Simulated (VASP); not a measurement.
# ZnAg (Cmmm) in VASP: single point with LDA

Aim: the single point of ZnAg with LDA.

All numbers are computed with VASP 6.6.1; they aren't measurements. Logs are shortened: lines on timing, memory, paths and dates and some standing lists are left out, and cuts for length are marked.

### Step 1. The cell of the first run

Symmetry: Cmmm, No. 65, orthorhombic system. Conventional cell: a = 3.102 Å, b = 4.599 Å, c = 4.429 Å, α = 90.00°, β = 90.00°, γ = 90.00°. Zn (site symmetry mmm) has 8 Ag at 2.70 to 3.19 Å and 6 Zn at 2.77 to 3.10 Å within 3.6 Å. Within 3.6 Å of Ag (site symmetry mmm) lie 8 Zn at 2.70 to 3.19 Å and 6 Ag at 2.77 to 3.10 Å.

### Step 2. Single point, LDA

Contents of INCAR:

```
PREC = Accurate ; ENCUT = 500
EDIFF = 1E-6 ; ISMEAR = 0
SIGMA = 0.1 ; LREAL = F
LASPH = T ; NELM = 120
ALGO = Normal ; ISIF = 2
LWAVE = F ; LCHARG = T
LELF = T ; LVHAR = T
NBANDS = 18 ; GGA_COMPAT = F
```

Contents of KPOINTS:

```
regular mesh
0
Gamma
  8 8 4
```

Contents of POSCAR:

```
ZnAg
1.0
    1.5508322200     -2.2996816600      0.0000000000
    1.5508322200      2.2996816600      0.0000000000
    0.0000000000      0.0000000000      4.4291616400
Zn Ag
1 1
Direct
    0.5000000000      0.5000000000      0.5000000000
    0.0000000000      0.0000000000      0.0000000000
```

Potentials or basis: VASP PAW LDA potentials, release 64 (Zn, Ag).

The run is started by

```bash
$ cat potpaw_LDA.64/Zn/POTCAR potpaw_LDA.64/Ag/POTCAR > POTCAR
$ mpirun -np 1 vasp_std > vasp.out
```

OUTCAR:

```text
PREC = Accurate
   ENCUT = 500
   EDIFF = 1E-6
   ISMEAR = 0
   LREAL = F
   LASPH = T
   NELM = 120
   ISIF = 2

 ion  position               nearest neighbor table
   1  0.500  0.500  0.500-   2 2.70   2 2.70   2 2.70   2 2.70   2 3.19   2 3.19   2 3.19   2 3.19

   2  0.000  0.000  0.000-   1 2.70   1 2.70   1 2.70   1 2.70   1 3.19   1 3.19   1 3.19   1 3.19

  LATTYP: Found a base centered orthorhombic cell.
 ALAT       =     3.1016644400
 B/A-ratio  =     1.4828694106
 C/A-ratio  =     1.4279951058

  Lattice vectors:

 A1 = (   1.5508322200,  -2.2996816600,   0.0000000000)
 A2 = (   1.5508322200,   2.2996816600,   0.0000000000)
 A3 = (   0.0000000000,   0.0000000000,   4.4291616400)

Analysis of symmetry for initial positions (statically):
=====================================================================
 Subroutine PRICEL returns:
 Original cell was already a primitive cell.

 Routine SETGRP: Setting up the symmetry group for a
 base centered orthorhombic supercell.

 Subroutine GETGRP returns: Found  8 space group operations
 (whereof  8 operations were pure point group operations)
 out of a pool of  8 trial point group operations.

The static configuration has the point symmetry D_2h.

Analysis of symmetry for dynamics (positions and initial velocities):
=====================================================================
 Subroutine PRICEL returns:
 Original cell was already a primitive cell.

 Routine SETGRP: Setting up the symmetry group for a
 base centered orthorhombic supercell.

 Subroutine GETGRP returns: Found  8 space group operations
 (whereof  8 operations were pure point group operations)
 out of a pool of  8 trial point group operations.

The dynamic configuration has the point symmetry D_2h.

 Subroutine INISYM returns: Found  8 space group operations
 (whereof  8 operations are pure point group operations),
 and found     1 'primitive' translations

----------------------------------------------------------------------------------------

                                     Primitive cell

  volume of cell :      31.5925

  direct lattice vectors                    reciprocal lattice vectors
     1.550832220 -2.299681660  0.000000000     0.322407539 -0.217421397  0.000000000
     1.550832220  2.299681660  0.000000000     0.322407539  0.217421397  0.000000000
     0.000000000  0.000000000  4.429161640     0.000000000  0.000000000  0.225776362

  length of vectors
     2.773736886  2.773736886  4.429161640     0.388868468  0.388868468  0.225776362

  position of ions in fractional coordinates (direct lattice)
     0.500000000  0.500000000  0.500000000
     0.000000000  0.000000000  0.000000000

  ion indices of the primitive-cell ions
   primitive index   ion index
                 1           1
                 2           2

----------------------------------------------------------------------------------------

 KPOINTS: regular mesh

Automatic generation of k-mesh.
 Grid dimensions read from file:
 generate k-points for:    8    8    4

 Generating k-lattice:

  Cartesian coordinates                     Fractional coordinates (reciprocal lattice)
     0.040300942 -0.027177675  0.000000000     0.125000000 -0.000000000  0.000000000
     0.040300942  0.027177675  0.000000000    -0.000000000  0.125000000  0.000000000
     0.000000000  0.000000000  0.056444090     0.000000000  0.000000000  0.250000000

  Length of vectors
     0.048608559  0.048608559  0.056444090

  Shift w.r.t. Gamma in fractional coordinates (k-lattice)
     0.000000000  0.000000000  0.000000000

 Subroutine IBZKPT returns following result:
 ===========================================

 Found     63 irreducible k-points:

 Following reciprocal coordinates:
            Coordinates               Weight
  0.000000  0.000000  0.000000      1.000000
  0.125000  0.000000  0.000000      4.000000
  0.250000  0.000000  0.000000      4.000000
  0.375000  0.000000  0.000000      4.000000
  0.500000  0.000000  0.000000      2.000000
  0.125000  0.125000  0.000000      2.000000
[... 16 lines left out ...]
  0.125000  0.000000  0.250000      8.000000
  0.250000  0.000000  0.250000      8.000000
 [... further k-points ...]
   k-points           NKPTS =     63   k-points in BZ     NKDIM =     63   number of bands    NBANDS=     18
   number of dos      NEDOS =    301   number of ions     NIONS =      2
   total plane-waves  NPLWV =  12800
   dimension x,y,z NGX =    20 NGY =   20 NGZ =   32
   dimension x,y,z NGXF=    40 NGYF=   40 NGZF=   64
   ions per type =               1   1
   NGX,Y,Z   is equivalent  to a cutoff of  11.99, 11.99, 12.01 a.u.
   NGXF,Y,Z  is equivalent  to a cutoff of  23.97, 23.97, 24.02 a.u.
 SYSTEM =  unknown system
   PREC   = accura    normal or accurate (medium, high low for compatibility)
   ISTART =      0    job   : 0-new  1-cont  2-samecut
   ICHARG =      2    charge: 1-file 2-atom 10-const
   ISPIN  =      1    spin polarized calculation?
   LNONCOLLINEAR =      F non collinear calculations
   LSORBIT =      F    spin-orbit coupling
   LASPH  =      T    aspherical Exc in radial PAW
   ENCUT  =  500.0 eV  36.75 Ry    6.06 a.u.   5.06  5.06  8.08*2*pi/ulx,y,z
   NELM   =    120;   NELMIN=  2; NELMDL= -5     # of ELM steps
   EDIFF  = 0.1E-05   stopping-criterion for ELM
   LREAL  =      F    real-space projection
   EDIFFG = 0.1E-04   stopping-criterion for IOM
   NSW    =      0    number of steps for IOM
   IBRION =     -1    ionic relax: 0-MD 1-quasi-New 2-CG
   NFREE  =      0    steps in history (QN), initial steepest desc. (CG)
   ISIF   =      2    stress and relaxation
   ISYM   =      2    0-nonsym 1-usesym 2-fastsym
   POTIM  = 0.5000    time-step for ionic-motion
   TEBEG  =    0.0;   TEEND  =   0.0 temperature during run
   PSTRESS=    0.0 pullay stress
   NELECT =      23.0000    total number of electrons
   NUPDOWN=      -1.0000    fix difference up-down
   EMIN   =  10.00;   EMAX   =-10.00  energy-range for DOS
   EFERMI =   0.00;   METHOD = LEGACY
   ISMEAR =     0;   SIGMA  =   0.10  broadening in eV -4-tet -1-fermi 0-gaus
   EFERMI_NEDOS =   21; number of points for ismear=-14 and -15
   IALGO  =     38    algorithm
   IMIX   =      4    mixing-type and parameters
     AMIX     =   0.40;   BMIX     =  1.00
     AMIX_MAG =   1.60;   BMIX_MAG =  1.00
  volume/ion in A,a.u.               =      15.80       106.60
  Fermi-wavevector in a.u.,A,eV,Ry     =   1.472729  2.783054 29.510082  2.168930
  Thomas-Fermi vector in A             =   2.587708
   LORBIT       =      0    0 simple, 1 ext, 2 COOP (PROOUT), +10 PAW based schemes
   GGA     = CA    functional components
   LHFCALC =     F    Hartree Fock is set to
   AEXX    =    0.0000 exact exchange contribution
   IVDW    =     0    specifies the selected vdW correction
   LEPSILON=     F    determine dielectric tensor
   LRPA    =     F    only Hartree local field effects (RPA)
 non-spin polarized calculation
 Gauss-broadening in eV      SIGMA  =   0.10
  energy-cutoff  :      500.00
  volume of cell :       31.59
 maximum number of plane-waves:       818
   NGX = 11   NGY = 11   NGZ = 17

 number of electron      22.9999977 magnetization

 Free energy of the ion-electron system (eV)
  ---------------------------------------------------
  ext. energy  EPLUGINS =         0.00000000
  ---------------------------------------------------
  free energy    TOTEN  =        -5.66213402 eV

  energy without entropy =       -5.65759748  energy(sigma->0) =       -5.65986575

 E-fermi :   5.9207     XC(G=0): -12.3826

 val. band max:        5.8966750450   @ k =   0.3750   0.2500   0.5000
 cond. band min:       6.0999653117   @ k =   0.3750   0.3750   0.0000
 fundamental gap:      0.2032902667
 Fermi energy:         5.9206540293

 k-point     1 :       0.0000    0.0000    0.0000
  band No.  band energies     occupation
      1      -3.4301      2.00000
      2      -1.9552      2.00000
      3      -1.7244      2.00000
      4      -1.3888      2.00000
      5      -1.3532      2.00000
      6      -1.1206      2.00000
[... 10 lines left out ...]
     17      24.6842      0.00000
     18      24.7971      0.00000

 k-point     2 :       0.1250    0.0000    0.0000
  band No.  band energies     occupation
      1      -3.0547      2.00000
      2      -1.8617      2.00000
      3      -1.6977      2.00000
      4      -1.4138      2.00000
      5      -1.3289      2.00000
      6      -1.1566      2.00000
[... 10 lines left out ...]
     17      23.1965      0.00000
     18      24.0907      0.00000

 k-point     3 :       0.2500    0.0000    0.0000
  band No.  band energies     occupation
      1      -2.1187      2.00000
      2      -1.7123      2.00000
      3      -1.5087      2.00000
      4      -1.5076      2.00000
      5      -1.2318      2.00000
      6      -1.2021      2.00000
[... 10 lines left out ...]
     17      20.1140      0.00000
     18      21.1626      0.00000

 k-point     4 :       0.3750    0.0000    0.0000
  band No.  band energies     occupation
      1      -1.9218      2.00000
      2      -1.6281      2.00000
      3      -1.4397      2.00000
      4      -1.2064      2.00000
      5      -1.1010      2.00000
      6      -0.6144      2.00000
[... 10 lines left out ...]
     17      17.7723      0.00000
     18      19.3044      0.00000

 k-point     5 :       0.5000    0.0000    0.0000
  band No.  band energies     occupation
      1      -1.9405      2.00000
      2      -1.6801      2.00000
      3      -1.3643      2.00000
      4      -1.2000      2.00000
      5      -1.0327      2.00000
      6      -0.5219      2.00000
[... 10 lines left out ...]
     17      17.8057      0.00000
     18      18.4619      0.00000

 k-point     6 :       0.1250    0.1250    0.0000
  band No.  band energies     occupation
      1      -2.4305      2.00000
      2      -1.7252      2.00000
      3      -1.7240      2.00000
      4      -1.4357      2.00000
      5      -1.2039      2.00000
      6      -1.1834      2.00000
[... 10 lines left out ...]
     17      22.3228      0.00000
     18      22.7588      0.00000

 k-point     7 :       0.2500    0.1250    0.0000
  band No.  band energies     occupation
      1      -1.8189      2.00000
      2      -1.5330      2.00000
      3      -1.5180      2.00000
      4      -1.4190      2.00000
      5      -1.2489      2.00000
      6      -0.8002      2.00000
[... 10 lines left out ...]
     17      18.8689      0.00000
     18      21.5931      0.00000

 k-point     8 :       0.3750    0.1250    0.0000
  band No.  band energies     occupation
      1      -1.8391      2.00000
      2      -1.6349      2.00000
      3      -1.4039      2.00000
      4      -1.2908      2.00000
      5      -1.1959      2.00000
      6      -0.2034      2.00000
[... 10 lines left out ...]
     17      15.2387      0.00000
     18      21.1631      0.00000
[... 229 lines left out ...]
     17      17.5565      0.00000
     18      18.6160      0.00000

 k-point    20 :      -0.3750    0.3750    0.0000
  band No.  band energies     occupation
      1      -2.0262      2.00000
      2      -1.8091      2.00000
      3      -1.7212      2.00000
      4      -1.6004      2.00000
      5      -1.0330      2.00000
      6      -0.0424      2.00000
[... 10 lines left out ...]
     17      18.4764      0.00000
     18      19.2847      0.00000

 k-point    21 :       0.5000    0.5000    0.0000
  band No.  band energies     occupation
      1      -2.0920      2.00000
      2      -1.9269      2.00000
      3      -1.7557      2.00000
      4      -1.6379      2.00000
      5      -0.9024      2.00000
      6      -0.0324      2.00000
[... 10 lines left out ...]
     17      17.1158      0.00000
     18      17.3451      0.00000

 k-point    22 :       0.0000    0.0000    0.2500
  band No.  band energies     occupation
      1      -2.9428      2.00000
      2      -1.8575      2.00000
      3      -1.7106      2.00000
      4      -1.3211      2.00000
      5      -1.3133      2.00000
      6      -1.1227      2.00000
[... 10 lines left out ...]
     17      22.7262      0.00000
     18      23.7923      0.00000

 k-point    23 :       0.1250    0.0000    0.2500
  band No.  band energies     occupation
      1      -2.6061      2.00000
      2      -1.7819      2.00000
      3      -1.6829      2.00000
      4      -1.3524      2.00000
      5      -1.2899      2.00000
      6      -1.1660      2.00000
[... 10 lines left out ...]
     17      22.4714      0.00000
     18      23.4391      0.00000

 k-point    24 :       0.2500    0.0000    0.2500
  band No.  band energies     occupation
      1      -2.0071      2.00000
      2      -1.7395      2.00000
      3      -1.5324      2.00000
      4      -1.2562      2.00000
      5      -1.1933      2.00000
      6      -1.1717      2.00000
[... 10 lines left out ...]
     17      21.1873      0.00000
     18      22.3510      0.00000

 [... further k-points ...]

------------------------ aborting loop because EDIFF is reached ----------------------------------------

  FORCE on cell =-STRESS in cart. coord.  units (eV):
  Direction    XX          YY          ZZ          XY          YZ          ZX
  --------------------------------------------------------------------------------------
  -------------------------------------------------------------------------------------
  Total       -1.0679915     -1.7614529     -1.0805542      0.0000000      0.0000000      0.0000000
  in kB      -54.1619539    -89.3300463    -54.7990569      0.0000000      0.0000000      0.0000000
  external PRESSURE =     -66.0970190 kB  Pullay stress =       0.0000000 kB

 VOLUME and BASIS-vectors are now :
 -----------------------------------------------------------------------------
  energy-cutoff  :      500.00
  volume of cell :       31.59
      direct lattice vectors                 reciprocal lattice vectors
     1.550832220 -2.299681660  0.000000000     0.322407539 -0.217421397  0.000000000
     1.550832220  2.299681660  0.000000000     0.322407539  0.217421397  0.000000000
     0.000000000  0.000000000  4.429161640     0.000000000  0.000000000  0.225776362

 POSITION                                       TOTAL-FORCE (eV/Angst)
 -----------------------------------------------------------------------------------
      1.55083      0.00000      2.21458         0.000000      0.000000      0.000000
      0.00000      0.00000      0.00000        -0.000000     -0.000000      0.000000
 -----------------------------------------------------------------------------------
    total drift:                                0.000000      0.000000      0.000000

  FREE ENERGIE OF THE ION-ELECTRON SYSTEM (eV)
  ---------------------------------------------------
  free  energy   TOTEN  =        -5.6621340228 eV

  energy  without entropy=       -5.6575974767  energy(sigma->0) =       -5.65986575
```

It used 25 s of CPU time on 1 thread of Intel Xeon 8481C (shared host).

Results:

```yaml
Free_energy: -5.6621 eV
Pressure: -6.6 GPa
Band_gap_on_the_k_mesh: zero (an odd number of electrons rules out a gap without spin polarisation)
```

Caveat: the cell stands under tension.

The gap in the log of VASP goes by the Fermi energy; the results here count the filled bands.